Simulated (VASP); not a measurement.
# TiO2 (P4_2/mnm) in VASP: relaxation of the atoms with PBE

Aim: the relaxation of the atoms of TiO2 with PBE.

Program: VASP 6.6.1. These are calculated values, not measurements. Logs are shortened: lines on timing, memory, paths and dates and some standing lists are left out, and cuts for length are marked.

## 1. The cell of the first run

Symmetry: P4_2/mnm, No. 136, tetragonal system. Conventional cell: a = 4.600 Å, b = 4.600 Å, c = 2.959 Å, α = 90.00°, β = 90.00°, γ = 90.00°. Within 2.6 Å of Ti (site symmetry mmm) lie 6 O at 1.95 to 1.98 Å. Within 2.6 Å of O (site symmetry m2m) lie 3 Ti at 1.95 to 1.98 Å and 1 O at 2.55 Å.

## 2. Relaxation of the atoms, PBE

The input, INCAR:

```
SYSTEM = TiO2
PREC = Accurate
ENCUT = 520
EDIFF = 1E-7
ISMEAR = -1
SIGMA = 0.01
LREAL = .FALSE.
LASPH = .TRUE.
NELM = 60
ALGO = Normal
ISIF = 2
LWAVE = .FALSE.
LCHARG = .FALSE.
GGA = PE
IBRION = 2
NSW = 80
EDIFFG = -0.02
```

The input, KPOINTS:

```
Automatic mesh
0
G
  7 7 11
  0 0 0
```

The input, POSCAR:

```
TiO2
1.0
    4.5998373239      0.0000000000      0.0000000000
    0.0000000000      4.5998373239      0.0000000000
    0.0000000000      0.0000000000      2.9592135600
Ti O
2 4
Direct
    0.5000000000      0.5000000000      0.0000000000
    0.0000000000      0.0000000000      0.5000000000
    0.6956786800      0.6956786800      0.5000000000
    0.8043213200      0.1956786800      0.0000000000
    0.1956786800      0.8043213200      0.0000000000
    0.3043213200      0.3043213200      0.5000000000
```

Potentials or basis: VASP PAW PBE potentials, release 64 (Ti_sv, O).

The run is started by

```sh
cat potpaw_PBE.64/Ti_sv/POTCAR potpaw_PBE.64/O/POTCAR > POTCAR
mpirun -np 1 vasp_std > vasp.out
```

OUTCAR:

```text
SYSTEM = TiO2
   PREC = Accurate
   ENCUT = 520
   EDIFF = 1E-7
   ISMEAR = -1
   LREAL = .FALSE.
   LASPH = .TRUE.
   NELM = 60
   ISIF = 2
   GGA = PE
   IBRION = 2
   NSW = 80
   EDIFFG = -0.02

 ion  position               nearest neighbor table
   1  0.500  0.500  0.000-   3 1.95   6 1.95   3 1.95   6 1.95   5 1.98   4 1.98
   2  0.000  0.000  0.500-   4 1.95   5 1.95   4 1.95   5 1.95   3 1.98   6 1.98
   3  0.696  0.696  0.500-   1 1.95   1 1.95   2 1.98
   4  0.804  0.196  0.000-   2 1.95   2 1.95   1 1.98
   5  0.196  0.804  0.000-   2 1.95   2 1.95   1 1.98
   6  0.304  0.304  0.500-   1 1.95   1 1.95   2 1.98

  LATTYP: Found a simple tetragonal cell.
 ALAT       =     4.5998373239
 C/A-ratio  =     0.6433300466

  Lattice vectors:

 A1 = (   4.5998373239,   0.0000000000,   0.0000000000)
 A2 = (   0.0000000000,   4.5998373239,   0.0000000000)
 A3 = (   0.0000000000,   0.0000000000,   2.9592135600)

Analysis of symmetry for initial positions (statically):
=====================================================================
 Subroutine PRICEL returns:
 Original cell was already a primitive cell.

 Routine SETGRP: Setting up the symmetry group for a
 simple tetragonal supercell.

 Subroutine GETGRP returns: Found 16 space group operations
 (whereof  8 operations were pure point group operations)
 out of a pool of 16 trial point group operations.

The static configuration has the point symmetry D_2h.
 The point group associated with its full space group is D_4h.

Analysis of symmetry for dynamics (positions and initial velocities):
=====================================================================
 Subroutine PRICEL returns:
 Original cell was already a primitive cell.

 Routine SETGRP: Setting up the symmetry group for a
 simple tetragonal supercell.

 Subroutine GETGRP returns: Found 16 space group operations
 (whereof  8 operations were pure point group operations)
 out of a pool of 16 trial point group operations.

The dynamic configuration has the point symmetry D_2h.
 The point group associated with its full space group is D_4h.

 Subroutine INISYM returns: Found 16 space group operations
 (whereof  8 operations are pure point group operations),
 and found     1 'primitive' translations

----------------------------------------------------------------------------------------

                                     Primitive cell

  volume of cell :      62.6125

  direct lattice vectors                    reciprocal lattice vectors
     4.599837324  0.000000000  0.000000000     0.217398993  0.000000000  0.000000000
     0.000000000  4.599837324  0.000000000     0.000000000  0.217398993  0.000000000
     0.000000000  0.000000000  2.959213560     0.000000000  0.000000000  0.337927622

  length of vectors
     4.599837324  4.599837324  2.959213560     0.217398993  0.217398993  0.337927622

  position of ions in fractional coordinates (direct lattice)
     0.500000000  0.500000000  0.000000000
     0.000000000  0.000000000  0.500000000
     0.695678680  0.695678680  0.500000000
     0.804321320  0.195678680  0.000000000
     0.195678680  0.804321320  0.000000000
     0.304321320  0.304321320  0.500000000

  ion indices of the primitive-cell ions
   primitive index   ion index
                 1           1
                 2           2
                 3           3
                 4           4
                 5           5
                 6           6

----------------------------------------------------------------------------------------

[... 78 lines left out ...]
   TEBEG  =    0.0;   TEEND  =   0.0 temperature during run
   PSTRESS=    0.0 pullay stress
   NELECT =      48.0000    total number of electrons
   NUPDOWN=      -1.0000    fix difference up-down
   EMIN   =  10.00;   EMAX   =-10.00  energy-range for DOS
   EFERMI =   0.00;   METHOD = LEGACY
   ISMEAR =    -1;   SIGMA  =   0.01  broadening in eV -4-tet -1-fermi 0-gaus
   EFERMI_NEDOS =   21; number of points for ismear=-14 and -15
   IALGO  =     38    algorithm
   IMIX   =      4    mixing-type and parameters
     AMIX     =   0.40;   BMIX     =  1.00
     AMIX_MAG =   1.60;   BMIX_MAG =  1.00
  volume/ion in A,a.u.               =      10.44        70.42
  Fermi-wavevector in a.u.,A,eV,Ry     =   1.498309  2.831394 30.544140  2.244931
  Thomas-Fermi vector in A             =   2.610085
   LORBIT       =      0    0 simple, 1 ext, 2 COOP (PROOUT), +10 PAW based schemes
   GGA     = PE    functional components
   LHFCALC =     F    Hartree Fock is set to
   AEXX    =    0.0000 exact exchange contribution
   IVDW    =     0    specifies the selected vdW correction
   LEPSILON=     F    determine dielectric tensor
   LRPA    =     F    only Hartree local field effects (RPA)
 conjugate gradient relaxation of ions
 non-spin polarized calculation
  energy-cutoff  :      520.00
  volume of cell :       62.61
 maximum number of plane-waves:      1703
 NGX is ok and might be reduce to    36

--------------------------------------- Ionic step        1  -------------------------------------------

 number of electron      48.0000021 magnetization

 Free energy of the ion-electron system (eV)
  ---------------------------------------------------
  ext. energy  EPLUGINS =         0.00000000
  ---------------------------------------------------
  free energy    TOTEN  =       -53.65233861 eV

  energy without entropy =      -53.65233861  energy(sigma->0) =      -53.65233861

------------------------ aborting loop because EDIFF is reached ----------------------------------------

  FORCE on cell =-STRESS in cart. coord.  units (eV):
  Direction    XX          YY          ZZ          XY          YZ          ZX
  --------------------------------------------------------------------------------------
  -------------------------------------------------------------------------------------
  Total        1.9970517      1.9970517      1.7924431     -0.0000000      0.0000000      0.0000000
  in kB       51.1020864     51.1020864     45.8664056     -0.0000000      0.0000000      0.0000000
  external PRESSURE =      49.3568595 kB  Pullay stress =       0.0000000 kB

 VOLUME and BASIS-vectors are now :
 -----------------------------------------------------------------------------
  energy-cutoff  :      520.00
  volume of cell :       62.61
      direct lattice vectors                 reciprocal lattice vectors
     4.599837324  0.000000000  0.000000000     0.217398993  0.000000000  0.000000000
     0.000000000  4.599837324  0.000000000     0.000000000  0.217398993  0.000000000
     0.000000000  0.000000000  2.959213560     0.000000000  0.000000000  0.337927622

 POSITION                                       TOTAL-FORCE (eV/Angst)
 -----------------------------------------------------------------------------------
      2.29992      2.29992      0.00000         0.000000      0.000000      0.000000
      0.00000      0.00000      1.47961         0.000000      0.000000      0.000000
      3.20001      3.20001      1.47961         0.014819      0.014819      0.000000
      3.69975      0.90009      0.00000        -0.014819      0.014819      0.000000
      0.90009      3.69975      0.00000         0.014819     -0.014819      0.000000
      1.39983      1.39983      1.47961        -0.014819     -0.014819      0.000000
 -----------------------------------------------------------------------------------
    total drift:                                0.000000      0.000000      0.000000

  FREE ENERGIE OF THE ION-ELECTRON SYSTEM (eV)
  ---------------------------------------------------
  free  energy   TOTEN  =       -53.6523386060 eV

  energy  without entropy=      -53.6523386060  energy(sigma->0) =      -53.65233861

--------------------------------------- Ionic step        2  -------------------------------------------

 number of electron      48.0000020 magnetization

 Free energy of the ion-electron system (eV)
  ---------------------------------------------------
  ext. energy  EPLUGINS =         0.00000000
  ---------------------------------------------------
  free energy    TOTEN  =       -53.65238114 eV

  energy without entropy =      -53.65238114  energy(sigma->0) =      -53.65238114

 E-fermi :   5.1327     XC(G=0): -11.3980

 val. band max:        4.8317101222   @ k =   0.0000   0.0000   0.0000
 cond. band min:       6.6642729137   @ k =   0.0000   0.0000   0.0000
 fundamental gap:      1.8325627915
 Fermi energy:         5.1326596589

 k-point     1 :       0.0000    0.0000    0.0000
  band No.  band energies     occupation
      1     -52.1140      2.00000
      2     -52.0971      2.00000
      3     -28.4183      2.00000
      4     -28.4183      2.00000
      5     -28.2557      2.00000
      6     -28.2557      2.00000
[... 733 lines left out ...]
     27       7.8256      0.00000
     28       7.8956      0.00000

 [... further k-points ...]

------------------------ aborting loop because EDIFF is reached ----------------------------------------

  FORCE on cell =-STRESS in cart. coord.  units (eV):
  Direction    XX          YY          ZZ          XY          YZ          ZX
  --------------------------------------------------------------------------------------
  -------------------------------------------------------------------------------------
  Total        1.9800032      1.9800032      1.7686865      0.0000000      0.0000000      0.0000000
  in kB       50.6658362     50.6658362     45.2585025      0.0000000      0.0000000      0.0000000
  external PRESSURE =      48.8633916 kB  Pullay stress =       0.0000000 kB

 VOLUME and BASIS-vectors are now :
 -----------------------------------------------------------------------------
  energy-cutoff  :      520.00
  volume of cell :       62.61
      direct lattice vectors                 reciprocal lattice vectors
     4.599837324  0.000000000  0.000000000     0.217398993  0.000000000  0.000000000
     0.000000000  4.599837324  0.000000000     0.000000000  0.217398993  0.000000000
     0.000000000  0.000000000  2.959213560     0.000000000  0.000000000  0.337927622

 POSITION                                       TOTAL-FORCE (eV/Angst)
 -----------------------------------------------------------------------------------
      2.29992      2.29992      0.00000         0.000000     -0.000000      0.000000
      0.00000      0.00000      1.47961         0.000000     -0.000000      0.000000
      3.20072      3.20072      1.47961         0.000043      0.000043     -0.000000
      3.69903      0.90081      0.00000        -0.000043      0.000043     -0.000000
      0.90081      3.69903      0.00000         0.000043     -0.000043      0.000000
      1.39911      1.39911      1.47961        -0.000043     -0.000043      0.000000
 -----------------------------------------------------------------------------------
    total drift:                                0.000000      0.000000      0.000000

  FREE ENERGIE OF THE ION-ELECTRON SYSTEM (eV)
  ---------------------------------------------------
  free  energy   TOTEN  =       -53.6523811359 eV

  energy  without entropy=      -53.6523811359  energy(sigma->0) =      -53.65238114

 reached required accuracy - stopping structural energy minimisation
```

Wall time 2.9 min (1 thread of Intel Xeon Platinum 8259CL at 2.50GHz (Skylake/Cascade Lake), shared host); peak memory 0.24 GiB.

Results:

- Free energy: -53.6524 eV
- Energy gained by relaxing: 0.0 meV/atom
- Ionic steps: 2
- Pressure after relaxing: 4.9 GPa
- Band gap on the k mesh: 1.83 eV

Final structure:
```
Ti O
1.0
     4.59984    0.00000    0.00000
     0.00000    4.59984    0.00000
     0.00000    0.00000    2.95921
Ti O
2 4
Direct
  0.50000 0.50000 0.00000
  0.00000 0.00000 0.50000
  0.69583 0.69583 0.50000
  0.80417 0.19583 0.00000
  0.19583 0.80417 0.00000
  0.30417 0.30417 0.50000
```

A k mesh can miss the band edges.
